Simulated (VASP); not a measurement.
## Al12Si: relaxation of the atoms with PBE

The system is Al12Si, a slab with vacuum.

```
CELL_PARAMETERS angstrom
5.71430 0.00000 0.00000
0.00000 5.71430 0.00000
0.00000 0.00000 19.67502
ATOMIC_POSITIONS crystal
Al 0.25000 0.25000 0.20330
Al 0.25000 0.75000 0.20330
Al 0.75000 0.25000 0.20330
Al 0.75000 0.75000 0.20330
Al 0.00000 0.00000 0.30928
Al 0.00000 0.50000 0.30928
Al 0.50000 0.00000 0.30928
Al 0.50000 0.50000 0.30928
Al 0.25000 0.25000 0.41550
Al 0.25000 0.75000 0.41550
Al 0.75000 0.25000 0.41550
Al 0.75000 0.75000 0.41550
Si 0.41667 0.41667 0.51276
```

```json
{"Program": "VASP 6.6.1", "Task": "relaxation of the atoms", "Functional": "PBE", "Potentials or basis": "VASP PAW PBE potentials, release 64 (Al, Si)", "Cutoff": "520 eV", "k mesh": "5 × 5 × 1", "Occupations": "gaussian, width 0.1 eV", "Spin": "no spin polarisation", "Dipole correction": "yes", "Atoms held fixed (from 0)": "[0, 1, 2, 3, 4, 5, 6, 7, 8, 9, 10, 11]", "Further INCAR settings": "ALGO = Fast; EDIFF = 1e-07; IBRION = 2; EDIFFG = -0.025; NSW = 36", "Atoms held along some axes (from 0)": "atom 12 along a and b"}
```

```json
{
 "Energy gained by relaxing": "0.0 meV/atom",
 "Ionic steps": "3",
 "Band gap on the k mesh": "zero (bands 20 and 21 overlap by 0.83 eV)"
}
```

Step by step:
| step | energy change (eV) | largest force on free atoms (eV/Å) | pressure (GPa) |
| --- | --- | --- | --- |
| 1 | 0.0000 | 0.0546 | -1.41 |
| 2 | -0.0001 | 0.0350 | -1.40 |
| 3 | -0.0002 | 0.0033 | -1.40 |

Final structure:
```
CELL_PARAMETERS angstrom
5.71430 0.00000 0.00000
0.00000 5.71430 0.00000
0.00000 0.00000 19.67502
ATOMIC_POSITIONS crystal
Al 0.25000 0.25000 0.20330
Al 0.25000 0.75000 0.20330
Al 0.75000 0.25000 0.20330
Al 0.75000 0.75000 0.20330
Al 0.00000 0.00000 0.30928
Al 0.00000 0.50000 0.30928
Al 0.50000 0.00000 0.30928
Al 0.50000 0.50000 0.30928
Al 0.25000 0.25000 0.41550
Al 0.25000 0.75000 0.41550
Al 0.75000 0.25000 0.41550
Al 0.75000 0.75000 0.41550
Si 0.41667 0.41667 0.51242
```

Levels at points of the mesh, in eV from the Fermi level:
```
           k point  band 16  band 17  band 18  band 19  band 20  band 21  band 22  band 23  band 24  band 25
(0.00, 0.00, 0.00)    -1.50    -1.38    -0.78    -0.74    -0.37    -0.33    -0.13    -0.09     0.60     0.93
```

Run time: 8.6 min on 1 thread of Oxide Virtual Turin-like Processor, on a shared host, peak memory 0.64 GiB.
